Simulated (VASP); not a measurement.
Here is a VASP 6.6.1 calculation.

The input INCAR:

```
SYSTEM = TiO2
PREC     = Accurate       ! precision mode
ENCUT    = 520            ! plane-wave cutoff, eV
EDIFF    = 1E-7           ! SCF threshold, eV
ISMEAR   = 0              ! smearing method
SIGMA    = 0.02           ! smearing width, eV
LREAL    = .FALSE.        ! projectors in reciprocal space
LASPH    = .TRUE.         ! aspherical terms in the spheres
NELM     = 150            ! most SCF steps
ALGO     = Normal         ! electronic algorithm
ISIF     = 2              ! what is computed and relaxed
LWAVE    = .FALSE.        ! write WAVECAR
LCHARG   = .TRUE.         ! write CHGCAR
LMAXMIX  = 4              ! l up to which the mixer works
LDAU     = .TRUE.         ! DFT+U
LDAUTYPE = 2            
LDAUL    = 2 -1           ! shell
LDAUU    = 4 0            ! U, eV
LDAUJ    = 0 0          
LDAUPRINT= 1            
GGA      = PE             ! functional
LELF     = .TRUE.         ! ELF
LVHAR    = .TRUE.       
NBANDS   = 33             ! bands
```

Contents of KPOINTS:

```
regular mesh
0
G
  6 6 10
  0 0 0
```

Contents of POSCAR:

```
TiO2
1.0
    4.5940680229      0.0000000000      0.0000000000
    0.0000000000      4.5940680229      0.0000000000
    0.0000000000      0.0000000000      3.0962960811
Ti O
2 4
Direct
    0.5000000000      0.5000000000      0.0000000000
    0.0000000000      0.0000000000      0.5000000000
    0.6940232294      0.6940232294      0.5000000000
    0.8059767706      0.1940232294      0.0000000000
    0.1940232294      0.8059767706      0.0000000000
    0.3059767706      0.3059767706      0.5000000000
```

Potentials or basis: VASP PAW PBE potentials, release 64 (Ti_sv, O).

Run with:

```console
$ cat potpaw_PBE.64/Ti_sv/POTCAR potpaw_PBE.64/O/POTCAR > POTCAR
$ mpirun -np 1 vasp_std > vasp.out
```

Predict the pressure.

0.4 GPa.

What does it give for the band gap on the k mesh?

2.26 eV, direct.

Predict the largest force.

0.092 eV/Å.

Forces on the atoms (eV/Å):
```
Ti   0.000  0.000  0.000
Ti   0.000  0.000  0.000
O    0.065  0.065  0.000
O   -0.065  0.065  0.000
O    0.065 -0.065  0.000
O   -0.065 -0.065  0.000
```

A k mesh can miss the band edges.

Timing: the PBE+U single point behind this (6 atoms in its input) took 2.8 min of wall time on one MPI rank of Intel Xeon 8259CL. The host was shared with other jobs.
